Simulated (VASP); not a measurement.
# CoSi2 (Fm-3m) in VASP: single point with PBE

Aim: the single point of CoSi2 with PBE.

Everything below comes from runs of VASP 6.6.1. Logs are shortened: lines on timing, memory, paths and dates and some standing lists are left out, and cuts for length are marked.

## (1) The cell of the first run

The structure is cubic, space group Fm-3m (No. 225). Conventional cell: a = 5.360 Å, b = 5.360 Å, c = 5.360 Å, α = 90.00°, β = 90.00°, γ = 90.00°. Within 3.1 Å of Co (site symmetry m-3m) lie 8 Si at 2.32 Å. Si (site symmetry -43m) has 4 Co at 2.32 Å and 6 Si at 2.68 Å within 3.1 Å.

## (2) Single point, PBE

INCAR

```
ALGO = Normal
EDIFF = 1E-7
ENCUT = 520
GGA = PE
ISIF = 2
ISMEAR = 0
LASPH = True
LCHARG = True
LELF = True
LREAL = False
LVHAR = True
LWAVE = False
NBANDS = 16
NELM = 100
PREC = Accurate
SIGMA = 0.15
```

KPOINTS

```
k-points
0
Gamma
  12 12 12
```

POSCAR

```
CoSi2
1.0
   -0.0000123435      2.6799599985      2.6799171194
    2.6799250770     -0.0000166773      2.6799214533
    2.6799243692      2.6799636247     -0.0000159696
Co Si
1 2
Direct
   -0.0000010457      0.0000002044     -0.0000006474
    0.2499998680      0.2500056040      0.2500030216
    0.7500011777      0.7499941916      0.7499976258
```

Potentials or basis: VASP PAW PBE potentials, release 64 (Co, Si).

Run with:

```bash
cat potpaw_PBE.64/Co/POTCAR potpaw_PBE.64/Si/POTCAR > POTCAR
mpirun -np 1 vasp_std > vasp.out
```

OUTCAR:

```text
EDIFF = 1E-7
   ENCUT = 520
   GGA = PE
   ISIF = 2
   ISMEAR = 0
   LASPH = True
   LREAL = False
   NELM = 100
   PREC = Accurate

 ion  position               nearest neighbor table
   1  1.000  0.000  1.000-   3 2.32   2 2.32   2 2.32   2 2.32   3 2.32   3 2.32   3 2.32   2 2.32

   2  0.250  0.250  0.250-   1 2.32   1 2.32   1 2.32   1 2.32   3 2.68   3 2.68   3 2.68   3 2.68
                             3 2.68   3 2.68
   3  0.750  0.750  0.750-   1 2.32   1 2.32   1 2.32   1 2.32   2 2.68   2 2.68   2 2.68   2 2.68
                             2 2.68   2 2.68

  LATTYP: Found a body centered tetragonal cell.
 ALAT       =     3.7900002831
 C/A-ratio  =     1.4142321637

  Lattice vectors:

 A1 = (  -2.6799243692,  -2.6799636247,   0.0000159696)
 A2 = (   2.6799374205,  -2.6799766758,   0.0000043339)
 A3 = (  -0.0000123435,   2.6799599985,   2.6799171194)

Analysis of symmetry for initial positions (statically):
=====================================================================
 Subroutine PRICEL returns:
 Original cell was already a primitive cell.

 Routine SETGRP: Setting up the symmetry group for a
 body centered tetragonal supercell.

 Subroutine GETGRP returns: Found  4 space group operations
 (whereof  4 operations were pure point group operations)
 out of a pool of 16 trial point group operations.

The static configuration has the point symmetry C_2h.

Analysis of symmetry for dynamics (positions and initial velocities):
=====================================================================
 Subroutine PRICEL returns:
 Original cell was already a primitive cell.

 Routine SETGRP: Setting up the symmetry group for a
 body centered tetragonal supercell.

 Subroutine GETGRP returns: Found  4 space group operations
 (whereof  4 operations were pure point group operations)
 out of a pool of 16 trial point group operations.

The dynamic configuration has the point symmetry C_2h.

 Subroutine INISYM returns: Found  4 space group operations
 (whereof  4 operations are pure point group operations),
 and found     1 'primitive' translations

----------------------------------------------------------------------------------------

                                     Primitive cell

  volume of cell :      38.4952
[... 83 lines left out ...]
   ISTART =      0    job   : 0-new  1-cont  2-samecut
   ICHARG =      2    charge: 1-file 2-atom 10-const
   ISPIN  =      1    spin polarized calculation?
   LNONCOLLINEAR =      F non collinear calculations
   LSORBIT =      F    spin-orbit coupling
   LASPH  =      T    aspherical Exc in radial PAW
   ENCUT  =  520.0 eV  38.22 Ry    6.18 a.u.   7.05  7.05  7.05*2*pi/ulx,y,z
   NELM   =    100;   NELMIN=  2; NELMDL= -5     # of ELM steps
   EDIFF  = 0.1E-06   stopping-criterion for ELM
   LREAL  =      F    real-space projection
   EDIFFG = 0.1E-05   stopping-criterion for IOM
   NSW    =      0    number of steps for IOM
   IBRION =     -1    ionic relax: 0-MD 1-quasi-New 2-CG
   NFREE  =      0    steps in history (QN), initial steepest desc. (CG)
   ISIF   =      2    stress and relaxation
   ISYM   =      2    0-nonsym 1-usesym 2-fastsym
   POTIM  = 0.5000    time-step for ionic-motion
   TEBEG  =    0.0;   TEEND  =   0.0 temperature during run
   PSTRESS=    0.0 pullay stress
   NELECT =      17.0000    total number of electrons
   NUPDOWN=      -1.0000    fix difference up-down
   EMIN   =  10.00;   EMAX   =-10.00  energy-range for DOS
   EFERMI =   0.00;   METHOD = LEGACY
   ISMEAR =     0;   SIGMA  =   0.15  broadening in eV -4-tet -1-fermi 0-gaus
   EFERMI_NEDOS =   21; number of points for ismear=-14 and -15
   IALGO  =     38    algorithm
   IMIX   =      4    mixing-type and parameters
     AMIX     =   0.40;   BMIX     =  1.00
     AMIX_MAG =   1.60;   BMIX_MAG =  1.00
  volume/ion in A,a.u.               =      12.83        86.59
  Fermi-wavevector in a.u.,A,eV,Ry     =   1.246682  2.355887 21.146386  1.554216
  Thomas-Fermi vector in A             =   2.380848
   LORBIT       =      0    0 simple, 1 ext, 2 COOP (PROOUT), +10 PAW based schemes
   GGA     = PE    functional components
   LHFCALC =     F    Hartree Fock is set to
   AEXX    =    0.0000 exact exchange contribution
   IVDW    =     0    specifies the selected vdW correction
   LEPSILON=     F    determine dielectric tensor
   LRPA    =     F    only Hartree local field effects (RPA)
 non-spin polarized calculation
 Gauss-broadening in eV      SIGMA  =   0.15
  energy-cutoff  :      520.00
  volume of cell :       38.50
 maximum number of plane-waves:      1056
   NGX = 15   NGY = 15   NGZ = 15

 number of electron      16.9999996 magnetization

 Free energy of the ion-electron system (eV)
  ---------------------------------------------------
  ext. energy  EPLUGINS =         0.00000000
  ---------------------------------------------------
  free energy    TOTEN  =       -19.30083915 eV

  energy without entropy =      -19.29016851  energy(sigma->0) =      -19.29550383

 E-fermi :  10.0427     XC(G=0): -11.7364

 val. band max:       10.0274943042   @ k =  -0.1667  -0.2500   0.1667
 cond. band min:      10.0661102552   @ k =   0.4167  -0.0000   0.0833
 fundamental gap:      0.0386159510
 Fermi energy:        10.0426640713

 k-point     1 :       0.0000    0.0000    0.0000
  band No.  band energies     occupation
      1      -3.0442      2.00000
      2       5.9952      2.00000
      3       5.9952      2.00000
      4       5.9953      2.00000
      5       8.1621      2.00000
      6       8.1622      2.00000
[... 433 lines left out ...]
      3       6.0422      2.00000
      4       6.0948      2.00000
      5       7.8777      2.00000
      6       8.2109      2.00000
[... 8 lines left out ...]
     15      16.2073      0.00000
     16      16.3940      0.00000

 [... further k-points ...]
[... 5 lines left out ...]
  --------------------------------------------------------------------------------------
  -------------------------------------------------------------------------------------
  Total       -0.0345893     -0.0349227     -0.0345892     -0.0000827     -0.0000827      0.0000576
  in kB       -1.4396124     -1.4534897     -1.4396085     -0.0034420     -0.0034421      0.0023990
  external PRESSURE =      -1.4442369 kB  Pullay stress =       0.0000000 kB

 VOLUME and BASIS-vectors are now :
 -----------------------------------------------------------------------------
  energy-cutoff  :      520.00
  volume of cell :       38.50
      direct lattice vectors                 reciprocal lattice vectors
    -0.000012343  2.679959999  2.679917119    -0.186571116  0.186569495  0.186572529
     2.679925077 -0.000016677  2.679921453     0.186571926 -0.186568081  0.186571926
     2.679924369  2.679963625 -0.000015970     0.186572024  0.186568990 -0.186571116

 POSITION                                       TOTAL-FORCE (eV/Angst)
 -----------------------------------------------------------------------------------
      2.67991      5.35992      2.67990         0.000000     -0.000000      0.000000
      1.33998      1.33998      1.33997        -0.000144     -0.000028     -0.000144
      4.01986      4.01993      4.01985         0.000144      0.000028      0.000144
 -----------------------------------------------------------------------------------
    total drift:                                0.000106      0.000403      0.000200

  FREE ENERGIE OF THE ION-ELECTRON SYSTEM (eV)
  ---------------------------------------------------
  free  energy   TOTEN  =       -19.3008391509 eV

  energy  without entropy=      -19.2901685140  energy(sigma->0) =      -19.29550383
```

stdout:

```text
POSCAR found type information on POSCAR CoSi
 POSCAR found :  2 types and       3 ions
 scaLAPACK will be used
 LDA part: xc-table for (Slater+PW92), standard interpolation
 POSCAR, INCAR and KPOINTS ok, starting setup
 FFT: planning ... GRIDC
 FFT: planning ... GRID_SOFT
 FFT: planning ... GRID
 WAVECAR not read
 entering main loop
```

Wall time 5.3 min (1 thread of Intel Xeon 8259CL, shared host); peak memory 0.39 GiB.

What came out:

* Free energy: -19.3008 eV
* Pressure: -0.1 GPa
* Band gap on the k mesh: zero (an odd number of electrons rules out a gap without spin polarisation)

Caveat: the run has no spin polarisation. Spin polarisation is off, so any magnetic state and its effect on volume and gap are missing.
